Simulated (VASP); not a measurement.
Wanted: the native input for a VASP 6.6.1 run.

| Item | Value |
| --- | --- |
| Task | relaxation of cell and atoms |
| Functional | PBE |
| Potentials or basis | VASP PAW PBE potentials, release 64 (Ag) |
| Cutoff | 600 eV |
| k mesh | 6 × 6 × 6 |
| Occupations | gaussian, width 0.1 eV |
| Spin | no spin polarisation |
| Dipole correction | no |
| Further INCAR settings | ALGO = Fast; EDIFF = 1e-07; IBRION = 2; EDIFFG = -0.0325; NSW = 90; ISIF = 3 |

The structure of Ag lies in POSCAR:

```
Ag
1.0
   -2.3537709344      2.3537709344      3.0571002418
    2.3537709344     -2.3537709344      3.0571002418
    2.3537709344      2.3537709344     -3.0571002418
Ag
2
Direct
    0.7500000000      0.2500000000      0.5000000000
    0.0000000000      0.0000000000      0.0000000000
```

This cell differs from its parent crystal: atoms taken out.

The input as run:

INCAR

```
PREC     = Accurate       # precision mode
ENCUT    = 600            # plane-wave cutoff, eV
EDIFF    = 1E-7           # SCF threshold, eV
ISMEAR   = 0              # smearing method
SIGMA    = 0.1            # smearing width, eV
LREAL    = F              # projectors in reciprocal space
LASPH    = T              # aspherical terms in the spheres
NELM     = 60             # most SCF steps
ALGO     = Fast           # electronic algorithm
ISIF     = 3              # what is computed and relaxed
LWAVE    = F              # write WAVECAR
LCHARG   = F              # write CHGCAR
GGA      = PE             # functional
IBRION   = 2              # ionic algorithm
NSW      = 90             # ionic steps
EDIFFG   = -0.0325        # ionic threshold
```

KPOINTS

```
regular mesh
0
Gamma
  6 6 6
```

Potentials or basis: VASP PAW PBE potentials, release 64 (Ag).

The run is started by

```console
$ cat potpaw_PBE.64/Ag/POTCAR > POTCAR
$ mpirun -np 1 vasp_std > vasp.out
```

It gave:

```
Relaxed volume                        : 19.80 Å³/atom
Relaxed cell                          : a = 4.038 Å, b = 4.038 Å, c = 4.038 Å, α = 96.65°, β = 96.65°, γ = 140.22°
Space group after relaxing (to 0.1 Å) : I4_1/amd (No. 141)
Pressure after relaxing               : 0.0 GPa
Band gap on the k mesh                : zero (bands 11 and 12 overlap by 5.23 eV)
```

Caveat: the cell differs from its parent crystal (atoms taken out); the volume moved by over 15 % at a fixed basis, so the end points are rough.

Run time: 14 min on 1 thread of Intel Xeon 8259CL, on a shared host, peak memory 0.24 GiB.
